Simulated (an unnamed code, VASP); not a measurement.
## ZnSe in VASP and in the unnamed code

File INCAR:

```
PREC = Accurate
ENCUT = 520
EDIFF = 1E-6
ISMEAR = 0
SIGMA = 0.05
LREAL = F
LASPH = T
NELM = 80
ALGO = Normal
ISIF = 2
LWAVE = F
LCHARG = F
NBANDS = 26
```

The input KPOINTS:

```
regular mesh
0
Gamma
  8 8 6
```

The input POSCAR:

```
ZnSe
1.0
    3.9198109590      0.0000000000      0.0000000000
    0.0000000000      3.9198109590      0.0000000000
    0.0000000000      0.0000000000      5.1733436024
Zn Se
2 2
Direct
    0.0000000000      0.0000000000      0.0000000000
    0.5000000000      0.5000000000      0.0000000000
    0.0000000000      0.5000000000      0.2231634165
    0.5000000000      0.0000000000      0.7768365835
```

Input for the unnamed code:

```yaml
crystal:
  lattice:
    - [3.919810959, 0.0, 0.0]
    - [0.0, 3.919810959, 0.0]
    - [0.0, 0.0, 5.1733436024]
  atoms:
    - { symbol: Zn, position: [0.0, 0.0, 0.0] }
    - { symbol: Zn, position: [0.5, 0.5, 0.0] }
    - { symbol: Se, position: [0.0, 0.5, 0.2231634165] }
    - { symbol: Se, position: [0.5, 0.0, 0.7768365835] }
basis:
  ecutwfc: 520.0
kpoints:
  mp_grid: { grid: [8, 8, 6] }
hamiltonian:
  xc: lda
scf:
  occupations: { method: gaussian, width: 0.05 }
output:
  forces: true
  stress: true
  eigenvalues: true
```

Alike in both runs: task single point; functional LDA; k mesh 8 × 8 × 6; occupations gaussian, width 0.05 eV; no spin polarisation.

```csv
,VASP,unnamed code
version,VASP 6.6.1,unnamed code
potentials or method,"VASP PAW LDA potentials, release 64 (Zn, Se)","scalar-relativistic, plane waves, PAW"
plane-wave cutoff (eV),520,520
valence electrons in the cell,36,56
```

|  | VASP | unnamed code | unnamed code less VASP |
| --- | --- | --- | --- |
| gap on the k mesh at the Fermi level (eV) | 0.83 | 0.82 | -0.006 |
| least direct gap on the mesh (eV) | 0.83 | 0.82 | -0.006 |
| pressure (GPa) | 22.7 | 21.8 | -0.87 |
| traceless stress, the component that is largest in VASP (GPa) | -2.98 | -2.73 | +0.253 |
| rms of the force components (eV/Å) | 1.827 | 1.774 | -0.0529 |

LDA's correlation is that of Perdew and Zunger in VASP and of Perdew and Wang (1992) in the unnamed code. Atom by atom the forces differ by 0.053 eV/Å (rms over components). VASP's potentials hold 36 valence electrons a cell and the unnamed code's 56, so a difference there can come from the potentials and not from the codes.

Time and hardware:

|  | VASP | unnamed code |
| --- | --- | --- |
| wall time | not given | 13 s |
| run on | 1 core | 1 thread |
| processor | AMD EPYC 9R45 (Zen 5) | Intel Xeon Platinum 8259CL (Skylake/Cascade Lake) |
| launch command | `mpirun -np 1 vasp_std > vasp.out` | `dft run input.yaml --threads 1 --pin off --max-ram 2048MiB --backend cpu --events-out ev --progress --plain --runs-dir out` |

Each time is that of a single run on a shared host, so it is rough. A time includes anything else that the run computed. The unnamed code was a development build. These times show the scale of the cost.
